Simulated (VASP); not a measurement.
# GeSb4Se (F-43m) in VASP: further runs, part 2 of 2

VASP 6.6.1. The steps go on from the part before.

## Step 3: Single point, PBE

This run uses another cell than the first one, of 27.76 Å³/atom.

Input file INCAR:

```
SYSTEM = GeSb4Se
ALGO = Normal
EDIFF = 1E-6
ENCUT = 520
GGA = PE
ISIF = 2
ISMEAR = 0
LASPH = .TRUE.
LCHARG = .FALSE.
LREAL = .FALSE.
LWAVE = .FALSE.
NBANDS = 29
NELM = 100
PREC = Accurate
SIGMA = 0.1
```

Input file KPOINTS:

```
k-points
0
G
  4 4 4
  0 0 0
```

Input file POSCAR:

```
GeSb4Se
1.0
    0.0000000000      4.3670283782      4.3670283782
    4.3670283782      0.0000000000      4.3670283782
    4.3670283782      4.3670283782      0.0000000000
Ge Sb Se
1 4 1
Direct
    0.0000000000      0.0000000000      0.0000000000
    0.8718576703      0.3760474432      0.3760474432
    0.3760474432      0.3760474432      0.3760474432
    0.3760474432      0.3760474432      0.8718576703
    0.3760474432      0.8718576703      0.3760474432
    0.7500000000      0.7500000000      0.7500000000
```

Potentials or basis: VASP PAW PBE potentials, release 64 (Ge_d, Sb, Se).

Run with:

```console
> cat potpaw_PBE.64/Ge_d/POTCAR potpaw_PBE.64/Sb/POTCAR potpaw_PBE.64/Se/POTCAR > POTCAR
> mpirun -np 1 vasp_std > vasp.out
```

OUTCAR:

```text
SYSTEM = GeSb4Se
   EDIFF = 1E-6
   ENCUT = 520
   GGA = PE
   ISIF = 2
   ISMEAR = 0
   LASPH = .TRUE.
   LREAL = .FALSE.
   NELM = 100
   PREC = Accurate

 ion  position               nearest neighbor table
   1  0.000  0.000  0.000-
   2  0.872  0.376  0.376-   3 3.06   4 3.06   5 3.06   3 3.11   4 3.11   5 3.11
   3  0.376  0.376  0.376-   2 3.06   4 3.06   5 3.06   4 3.11   5 3.11   2 3.11
   4  0.376  0.376  0.872-   2 3.06   3 3.06   5 3.06   3 3.11   5 3.11   2 3.11
   5  0.376  0.872  0.376-   2 3.06   3 3.06   4 3.06   4 3.11   3 3.11   2 3.11
   6  0.750  0.750  0.750-

  LATTYP: Found a face centered cubic cell.
 ALAT       =     8.7340567564

  Lattice vectors:

 A1 = (   0.0000000000,   4.3670283782,   4.3670283782)
 A2 = (   4.3670283782,   0.0000000000,   4.3670283782)
 A3 = (   4.3670283782,   4.3670283782,   0.0000000000)

Analysis of symmetry for initial positions (statically):
=====================================================================
 Subroutine PRICEL returns:
 Original cell was already a primitive cell.

 Routine SETGRP: Setting up the symmetry group for a
 face centered cubic supercell.

 Subroutine GETGRP returns: Found 24 space group operations
 (whereof 24 operations were pure point group operations)
 out of a pool of 48 trial point group operations.

The static configuration has the point symmetry T_d .

Analysis of symmetry for dynamics (positions and initial velocities):
=====================================================================
 Subroutine PRICEL returns:
 Original cell was already a primitive cell.

 Routine SETGRP: Setting up the symmetry group for a
 face centered cubic supercell.

 Subroutine GETGRP returns: Found 24 space group operations
 (whereof 24 operations were pure point group operations)
 out of a pool of 48 trial point group operations.

The dynamic configuration has the point symmetry T_d .

 Subroutine INISYM returns: Found 24 space group operations
 (whereof 24 operations are pure point group operations),
 and found     1 'primitive' translations

----------------------------------------------------------------------------------------

                                     Primitive cell

  volume of cell :     166.5666

  direct lattice vectors                    reciprocal lattice vectors
     0.000000000  4.367028378  4.367028378    -0.114494333  0.114494333  0.114494333
     4.367028378  0.000000000  4.367028378     0.114494333 -0.114494333  0.114494333
     4.367028378  4.367028378  0.000000000     0.114494333  0.114494333 -0.114494333

  length of vectors
     6.175910760  6.175910760  6.175910760     0.198310001  0.198310001  0.198310001

  position of ions in fractional coordinates (direct lattice)
     0.000000000  0.000000000  0.000000000
     0.871857670  0.376047443  0.376047443
     0.376047443  0.376047443  0.376047443
     0.376047443  0.376047443  0.871857670
     0.376047443  0.871857670  0.376047443
     0.750000000  0.750000000  0.750000000

  ion indices of the primitive-cell ions
   primitive index   ion index
                 1           1
                 2           2
                 3           3
                 4           4
                 5           5
                 6           6

[... 31 lines left out ...]
  0.250000  0.250000  0.000000      6.000000
  0.500000  0.250000  0.000000     24.000000
 -0.250000  0.250000  0.000000     12.000000
  0.500000  0.500000  0.000000      3.000000
 -0.250000  0.500000  0.250000      6.000000
   k-points           NKPTS =      8   k-points in BZ     NKDIM =      8   number of bands    NBANDS=     29
   number of dos      NEDOS =    301   number of ions     NIONS =      6
   total plane-waves  NPLWV = 110592
   dimension x,y,z NGX =    48 NGY =   48 NGZ =   48
   dimension x,y,z NGXF=    96 NGYF=   96 NGZF=   96
   ions per type =               1   4   1
   NGX,Y,Z   is equivalent  to a cutoff of  12.92, 12.92, 12.92 a.u.
   NGXF,Y,Z  is equivalent  to a cutoff of  25.84, 25.84, 25.84 a.u.
 SYSTEM =  GeSb4Se
   PREC   = accura    normal or accurate (medium, high low for compatibility)
   ISTART =      0    job   : 0-new  1-cont  2-samecut
   ICHARG =      2    charge: 1-file 2-atom 10-const
   ISPIN  =      1    spin polarized calculation?
   LNONCOLLINEAR =      F non collinear calculations
   LSORBIT =      F    spin-orbit coupling
   LASPH  =      T    aspherical Exc in radial PAW
   ENCUT  =  520.0 eV  38.22 Ry    6.18 a.u.  11.48 11.48 11.48*2*pi/ulx,y,z
   NELM   =    100;   NELMIN=  2; NELMDL= -5     # of ELM steps
   EDIFF  = 0.1E-05   stopping-criterion for ELM
   LREAL  =      F    real-space projection
   EDIFFG = 0.1E-04   stopping-criterion for IOM
   NSW    =      0    number of steps for IOM
   IBRION =     -1    ionic relax: 0-MD 1-quasi-New 2-CG
   NFREE  =      0    steps in history (QN), initial steepest desc. (CG)
   ISIF   =      2    stress and relaxation
   ISYM   =      2    0-nonsym 1-usesym 2-fastsym
   POTIM  = 0.5000    time-step for ionic-motion
   TEBEG  =    0.0;   TEEND  =   0.0 temperature during run
   PSTRESS=    0.0 pullay stress
   NELECT =      40.0000    total number of electrons
   NUPDOWN=      -1.0000    fix difference up-down
   EMIN   =  10.00;   EMAX   =-10.00  energy-range for DOS
   EFERMI =   0.00;   METHOD = LEGACY
   ISMEAR =     0;   SIGMA  =   0.10  broadening in eV -4-tet -1-fermi 0-gaus
   EFERMI_NEDOS =   21; number of points for ismear=-14 and -15
   IALGO  =     38    algorithm
   IMIX   =      4    mixing-type and parameters
     AMIX     =   0.40;   BMIX     =  1.00
     AMIX_MAG =   1.60;   BMIX_MAG =  1.00
  volume/ion in A,a.u.               =      27.76       187.34
  Fermi-wavevector in a.u.,A,eV,Ry     =   1.017573  1.922934 14.088212  1.035454
  Thomas-Fermi vector in A             =   2.150981
   LORBIT       =      0    0 simple, 1 ext, 2 COOP (PROOUT), +10 PAW based schemes
   GGA     = PE    functional components
   LHFCALC =     F    Hartree Fock is set to
   AEXX    =    0.0000 exact exchange contribution
   IVDW    =     0    specifies the selected vdW correction
   LEPSILON=     F    determine dielectric tensor
   LRPA    =     F    only Hartree local field effects (RPA)
 non-spin polarized calculation
 Gauss-broadening in eV      SIGMA  =   0.10
  energy-cutoff  :      520.00
  volume of cell :      166.57
 maximum number of plane-waves:      4520
 NGX is ok and might be reduce to    48

 number of electron      39.9999987 magnetization

 Free energy of the ion-electron system (eV)
  ---------------------------------------------------
  ext. energy  EPLUGINS =         0.00000000
  ---------------------------------------------------
  free energy    TOTEN  =       -21.59965380 eV

  energy without entropy =      -21.57972479  energy(sigma->0) =      -21.58968929

 E-fermi :   6.4126     XC(G=0):  -9.7913

 val. band max:        6.3490329390   @ k =   0.5000   0.0000   0.0000
 cond. band min:       6.4153569181   @ k =   0.5000   0.5000   0.0000
 fundamental gap:      0.0663239791
 Fermi energy:         6.4126226847

 k-point     1 :       0.0000    0.0000    0.0000
  band No.  band energies     occupation
      1     -19.2216      2.00000
      2     -19.2216      2.00000
      3     -19.2213      2.00000
      4     -19.2213      2.00000
      5     -19.2213      2.00000
      6      -6.6998      2.00000
[... 245 lines left out ...]
     28       9.2313      0.00000
     29       9.2334      0.00000

------------------------ aborting loop because EDIFF is reached ----------------------------------------

  FORCE on cell =-STRESS in cart. coord.  units (eV):
  Direction    XX          YY          ZZ          XY          YZ          ZX
  --------------------------------------------------------------------------------------
  -------------------------------------------------------------------------------------
  Total       -0.2463425     -0.2463425     -0.2463425     -0.0000000     -0.0000000      0.0000000
  in kB       -2.3695282     -2.3695282     -2.3695282     -0.0000000     -0.0000000      0.0000000
  external PRESSURE =      -2.3695282 kB  Pullay stress =       0.0000000 kB

 VOLUME and BASIS-vectors are now :
 -----------------------------------------------------------------------------
  energy-cutoff  :      520.00
  volume of cell :      166.57
      direct lattice vectors                 reciprocal lattice vectors
     0.000000000  4.367028378  4.367028378    -0.114494333  0.114494333  0.114494333
     4.367028378  0.000000000  4.367028378     0.114494333 -0.114494333  0.114494333
     4.367028378  4.367028378  0.000000000     0.114494333  0.114494333 -0.114494333

 POSITION                                       TOTAL-FORCE (eV/Angst)
 -----------------------------------------------------------------------------------
      0.00000      0.00000      0.00000         0.000000      0.000000      0.000000
      3.28442      5.44964      5.44964         0.032495     -0.032495     -0.032495
      3.28442      3.28442      3.28442         0.032495      0.032495      0.032495
      5.44964      5.44964      3.28442        -0.032495     -0.032495      0.032495
      5.44964      3.28442      5.44964        -0.032495      0.032495     -0.032495
      6.55054      6.55054      6.55054         0.000000      0.000000      0.000000
 -----------------------------------------------------------------------------------
    total drift:                                0.000000      0.000000      0.000000

  FREE ENERGIE OF THE ION-ELECTRON SYSTEM (eV)
  ---------------------------------------------------
  free  energy   TOTEN  =       -21.5996537961 eV

  energy  without entropy=      -21.5797247929  energy(sigma->0) =      -21.58968929
```

OSZICAR:

```text
N       E                     dE             d eps       ncg     rms          rms(c)
DAV:   1     0.304478955959E+03    0.30448E+03   -0.15583E+04   564   0.164E+03
DAV:   2     0.183010501505E+02   -0.28618E+03   -0.27732E+03   550   0.446E+02
DAV:   3    -0.201410109951E+02   -0.38442E+02   -0.37313E+02   534   0.114E+02
DAV:   4    -0.219949593055E+02   -0.18539E+01   -0.18368E+01   550   0.294E+01
DAV:   5    -0.220393054372E+02   -0.44346E-01   -0.44329E-01   543   0.493E+00    0.490E+00
DAV:   6    -0.216433984844E+02    0.39591E+00   -0.22658E+00   578   0.537E+00    0.300E+00
DAV:   7    -0.216030876204E+02    0.40311E-01   -0.41425E-01   509   0.241E+00    0.161E+00
DAV:   8    -0.216000181043E+02    0.30695E-02   -0.55759E-02   520   0.112E+00    0.287E-01
DAV:   9    -0.215994576534E+02    0.56045E-03   -0.61207E-03   561   0.277E-01    0.113E-01
DAV:  10    -0.215996177924E+02   -0.16014E-03   -0.10345E-03   512   0.134E-01    0.576E-02
DAV:  11    -0.215996540610E+02   -0.36269E-04   -0.15115E-04   524   0.657E-02    0.100E-02
DAV:  12    -0.215996546679E+02   -0.60689E-06   -0.19253E-05   522   0.268E-02    0.546E-03
DAV:  13    -0.215996537961E+02    0.87175E-06   -0.19253E-06   296   0.864E-03
   1 F= -.21599654E+02 E0= -.21589689E+02  d E =-.199290E-01
```

stdout:

```text
POSCAR found type information on POSCAR GeSbSe
 POSCAR found :  3 types and       6 ions
 scaLAPACK will be used
 LDA part: xc-table for (Slater+PW92), standard interpolation
 POSCAR, INCAR and KPOINTS ok, starting setup
 FFT: planning ... GRIDC
 FFT: planning ... GRID_SOFT
 FFT: planning ... GRID
 WAVECAR not read
 entering main loop
```

Wall time 33 s (1 thread of Intel Xeon 6975P-C (Granite Rapids), shared host); peak memory 0.33 GiB.

What came out:

```
Free energy            : -21.5997 eV
Pressure               : -0.2 GPa
Largest force          : 0.056 eV/Å
Band gap on the k mesh : zero (bands 20 and 21 overlap by 0.48 eV)
```

Forces on the atoms (eV/Å):
```
Ge   0.000  0.000  0.000
Sb   0.032 -0.032 -0.032
Sb   0.032  0.032  0.032
Sb  -0.032 -0.032  0.032
Sb  -0.032  0.032 -0.032
Se   0.000  0.000  0.000
```

Caveat: spin-orbit coupling is left out, which moves the levels of the heavy elements.

## Step 4: Single point, PBE

This run uses another cell than the first one, of 27.69 Å³/atom.

Input file INCAR:

```
SYSTEM = GeSb4Se
  PREC = Accurate
  ENCUT = 520
  EDIFF = 1E-7
  ISMEAR = 0
  SIGMA = 0.1
  LREAL = .FALSE.
  LASPH = .TRUE.
  NELM = 80
  ALGO = Normal
  ISIF = 2
  LWAVE = .FALSE.
  LCHARG = .FALSE.
  GGA = PE
  NBANDS = 29
```

Input file KPOINTS:

```
regular mesh
0
G
  8 8 8
  0 0 0
```

Input file POSCAR:

```
GeSb4Se
1.0
    0.0000000000      4.3630895635      4.3630895635
    4.3630895635      0.0000000000      4.3630895635
    4.3630895635      4.3630895635      0.0000000000
Ge Sb Se
1 4 1
Direct
    0.0000000000      0.0000000000      0.0000000000
    0.6229675101      0.6229675101      0.1310974697
    0.6229675101      0.1310974697      0.6229675101
    0.6229675101      0.6229675101      0.6229675101
    0.1310974697      0.6229675101      0.6229675101
    0.2500000000      0.2500000000      0.2500000000
```

Run with:

```console
> cat potpaw_PBE.64/Ge_d/POTCAR potpaw_PBE.64/Sb/POTCAR potpaw_PBE.64/Se/POTCAR > POTCAR
> mpirun -np 1 vasp_std > vasp.out
```

Run time: 86 s. Hardware: 1 thread of Intel Xeon 6975P-C (Granite Rapids), shared host; peak memory 0.4 GiB.

It converged, with:

- Free energy: -21.5723 eV
- Pressure: -0.1 GPa
- Largest force: 0.005 eV/Å
- Band gap on the k mesh: zero (bands 20 and 21 overlap by 0.49 eV)

Forces in eV/Å, atoms in the order of the input:
```
Ge   0.000  0.000  0.000
Sb  -0.003 -0.003  0.003
Sb  -0.003  0.003 -0.003
Sb   0.003  0.003  0.003
Sb   0.003 -0.003 -0.003
Se   0.000  0.000  0.000
```

Levels at points of the mesh, in eV from the Fermi level:
| k point | band 16 | band 17 | band 18 | band 19 | band 20 | band 21 | band 22 | band 23 | band 24 | band 25 |
| --- | --- | --- | --- | --- | --- | --- | --- | --- | --- | --- |
| (0.00, 0.00, 0.00) | -2.44 | -2.44 | -2.02 | -2.02 | -2.02 | 1.31 | 1.31 | 1.31 | 3.76 | 3.76 |
| (0.50, 0.00, 0.00) | -1.79 | -1.79 | -1.15 | -1.15 | -0.24 | -0.13 | 0.85 | 0.85 | 1.08 | 2.24 |
| (0.50, 0.50, 0.00) | -1.24 | -0.92 | -0.92 | -0.56 | -0.50 | -0.27 | -0.07 | 0.13 | 0.13 | 0.88 |

Caveat: spin-orbit coupling is left out, which moves the levels of the heavy elements.

## Step 5: Overview

```csv
cell,k mesh,gap on the mesh (eV),pressure (GPa),largest force (eV/Å)
"a = 6.016 Å, angles 60.0°, 6 atoms, atomic positions A",4 × 4 × 4,none,4.5,0.16
"a = 6.176 Å, angles 60.0°, 6 atoms, atomic positions B",4 × 4 × 4,none,-0.2,0.06
"a = 6.170 Å, angles 60.0°, 6 atoms, atomic positions C",8 × 8 × 8,none,-0.1,-
```

Alike in all rows: task single point; level PBE; potentials or basis VASP PAW PBE potentials, release 64 (Ge_d, Sb, Se); no spin polarisation; cutoff (eV) 520; smearing gaussian 0.1 eV.

Caveats: spin-orbit coupling is left out, which moves the levels of the heavy elements; the cell stands under pressure (at least some runs).

Absolute energies hang on the potentials; compare differences alone.

The gap in the log of VASP goes by the Fermi energy; the results here count the filled bands.